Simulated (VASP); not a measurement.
Crystal: RbNa2.

```
CELL_PARAMETERS angstrom
0.00000 3.75998 3.75998
3.75998 0.00000 3.75998
3.75998 3.75998 0.00000
ATOMIC_POSITIONS crystal
Rb 0.00000 0.00000 0.00000
Na 0.25000 0.25000 0.25000
Na 0.75000 0.75000 0.75000
```

The cell was generated, and may not be a known phase.

```yaml
Program: VASP 6.6.1
Task: relaxation of cell and atoms
Functional: PBE
Potentials_or_basis: VASP PAW PBE potentials, release 64 (Rb_sv, Na_pv)
Cutoff: 600 eV
k_mesh: 4 × 4 × 4
Occupations: gaussian, width 0.1 eV
Spin: no spin polarisation
```

At the start: pressure 5.7 GPa; volume 35.44 Å³/atom.

Q: How do energy, volume and symmetry change on relaxing?

A: Over 5 steps the energy falls by 354.4 meV/atom and the volume is 65.16 Å³/atom (+83.9 %); space group Fm-3m (No. 225, to 0.1 Å) before and after.

The path:
| step | energy change (eV) | largest force (eV/Å) | pressure (GPa) | volume (Å³) |
| --- | --- | --- | --- | --- |
| 1 | 0.0000 | 0.0000 | 5.74 | 106.31 |
| 2 | -0.5589 | 0.0000 | 3.19 | 127.08 |
| 3 | -1.0366 | 0.0000 | 0.46 | 175.70 |
| 4 | -1.0609 | 0.0000 | 0.12 | 189.63 |
| 5 | -1.0632 | 0.0000 | 0.01 | 195.49 |

Final structure:
```
Rb Na
1.0
     0.00000    4.60645    4.60645
     4.60645    0.00000    4.60645
     4.60645    4.60645    0.00000
Rb Na
1 2
Direct
  0.00000 0.00000 0.00000
  0.25000 0.25000 0.25000
  0.75000 0.75000 0.75000
```

Caveat: the k points lie up to 0.30 Å⁻¹ apart in the final cell, too coarse for converged energies and pressures of a metal; the volume moved by over 15 % at a fixed basis, so the end points are rough.

The PBE cell relaxation behind this (3 atoms in its input) took 2.9 min (wall time) on one MPI rank of Intel Xeon 8259CL. Command: `mpirun -np 1 vasp_std > vasp.out`. The host was shared, so the time is rough.
